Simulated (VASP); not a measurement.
TePt, 2 atoms in the cell. Symmetry: Pm-3m, No. 221, cubic system. The conventional cell has a = 3.559 Å, b = 3.559 Å, c = 3.559 Å, α = 90.00°, β = 90.00°, γ = 90.00°. Within 4.1 Å of Pt (site symmetry m-3m) lie 8 Te at 3.08 Å and 6 Pt at 3.56 Å. Te (site symmetry m-3m) has 8 Pt at 3.08 Å and 6 Te at 3.56 Å within 4.1 Å. 

| Item | Value |
| --- | --- |
| Program | VASP 6.6.1 |
| Task | single point |
| Functional | r2SCAN50 |
| Potentials or basis | VASP PAW PBE potentials, release 64 (Pt, Te) |
| Cutoff | 440 eV |
| k mesh | 4 × 4 × 4 |
| Occupations | fermi-dirac, width 0.05 eV |
| Spin | no spin polarisation |
| Dipole correction | no |
| Grid for exact exchange (PRECFOCK) | Normal |
| Further INCAR settings | ALGO = Normal; EDIFF = 1e-06; NBANDS = 15 |
| Share of exact exchange | 0.5 |

Potentials or basis: VASP PAW PBE potentials, release 64 (Pt, Te).

Run with:

```console
$ cat potpaw_PBE.64/Pt/POTCAR potpaw_PBE.64/Te/POTCAR > POTCAR
$ cp INCAR.step1 INCAR
$ mpirun -np 1 vasp_std > vasp.out
$ cp INCAR.step2 INCAR
$ mpirun -np 1 vasp_std > vasp.out
```

Hardware: 1 thread of Intel(R) Xeon(R) Processor (Emerald Rapids) (shared host).

Question: Estimate the wall time of this run.

Answer: It took 9.1 min on 1 thread of Intel(R) Xeon(R) Processor (Emerald Rapids) (shared host), peak memory 0.16 GiB. Counts: k points 10.
